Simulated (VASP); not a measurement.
Here is a VASP 6.6.1 calculation.

INCAR

```
SYSTEM = CoSi4Ru3
PREC = Accurate ; ENCUT = 520
EDIFF = 1E-7 ; ISMEAR = 0
SIGMA = 0.1 ; LREAL = .False.
LASPH = .True. ; NELM = 150
ALGO = Normal ; ISIF = 2
LWAVE = .False. ; LCHARG = .False.
ISPIN = 2 ; MAGMOM = 0 0 0 0 0.68 0 0 0
LORBIT = 11 ; LMAXMIX = 4
GGA = PE ; NBANDS = 48
```

File KPOINTS:

```
regular mesh
0
Gamma
  4 4 6
  0 0 0
```

Contents of POSCAR:

```
CoSi4Ru3
1.0
    5.7951859000      0.0000000000      0.0000000000
    0.0000000000      5.7951859000      0.0000000000
    0.0000000000      0.0000000000      2.9240510000
Si Co Ru
4 1 3
Direct
    0.7446370000      0.7446370000      0.5000000000
    0.7446370000      0.2553630000      0.5000000000
    0.2553630000      0.7446370000      0.5000000000
    0.2553630000      0.2553630000      0.5000000000
    0.5000000000      0.5000000000      0.0000000000
    0.0000000000      0.0000000000      0.0000000000
    0.0000000000      0.5000000000      0.0000000000
    0.5000000000      0.0000000000      0.0000000000
```

Potentials or basis: VASP PAW PBE potentials, release 64 (Si, Co, Ru_pv).

Command:

```console
$ cat potpaw_PBE.64/Si/POTCAR potpaw_PBE.64/Co/POTCAR potpaw_PBE.64/Ru_pv/POTCAR > POTCAR
$ mpirun -np 1 vasp_std > vasp.out
```

(1) Estimate the largest force.

(2) What does it give for the net moment?

(3) What does it give for the pressure?

Results:

(1) 0.122 eV/Å.

(2) 0.00 μB per cell.

(3) 0.0 GPa.

Caveat: the moments typed at the start vanished in this run.

Run time: the PBE single point behind this (8 atoms in its input) took 8.2 min (wall time) on one MPI rank of Intel Xeon Platinum 8259CL (Skylake/Cascade Lake). The host was shared, so the time is rough.
